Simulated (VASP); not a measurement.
Set up this calculation in VASP 6.6.1, as the native input.

```
Task                   : single point
Functional             : PBEsol
Dispersion             : D3(BJ)
Potentials or basis    : VASP PAW PBE potentials, release 64 (Mg)
Cutoff                 : 600 eV
k mesh                 : 15 × 15 × 8
Occupations            : gaussian, width 0.1 eV
Spin                   : no spin polarisation
Dipole correction      : no
Further INCAR settings : ALGO = Normal; EDIFF = 1e-06; NBANDS = 9
```

The structure of Mg lies in POSCAR:

```
Mg
1.0
    3.1325658554      0.0000000000      0.0000000000
   -1.5662829277      2.7128816098      0.0000000000
    0.0000000000      0.0000000000      5.0197347831
Mg
2
Direct
    0.3333333333      0.6666666667      0.2500000000
    0.6666666667      0.3333333333      0.7500000000
```

These files were run (other wordings do the same):

INCAR

```
  ALGO = Normal
  EDIFF = 1E-6
  ENCUT = 600
  GGA = PS
  GGA_COMPAT = F
  ISIF = 2
  ISMEAR = 0
  IVDW = 12
  LASPH = T
  LCHARG = F
  LREAL = F
  LWAVE = F
  NBANDS = 9
  NELM = 120
  PREC = Accurate
  SIGMA = 0.1
```

KPOINTS

```
k-points
0
Gamma
  15 15 8
```

Potentials or basis: VASP PAW PBE potentials, release 64 (Mg).

The run is started by

```console
$ cat potpaw_PBE.64/Mg/POTCAR > POTCAR
$ mpirun -np 1 vasp_std > vasp.out
```

It gave:

The pressure is 0.0 GPa and the band gap on the k mesh is zero (bands 2 and 3 overlap by 2.01 eV). The dispersion energy per atom is -0.282 eV.

Caveat: the PAW data sets were made with another functional, which shifts forces and pressure a little.

It took 49 s on 1 thread of Intel Xeon 8481C, with other jobs on the host, peak memory 0.22 GiB.
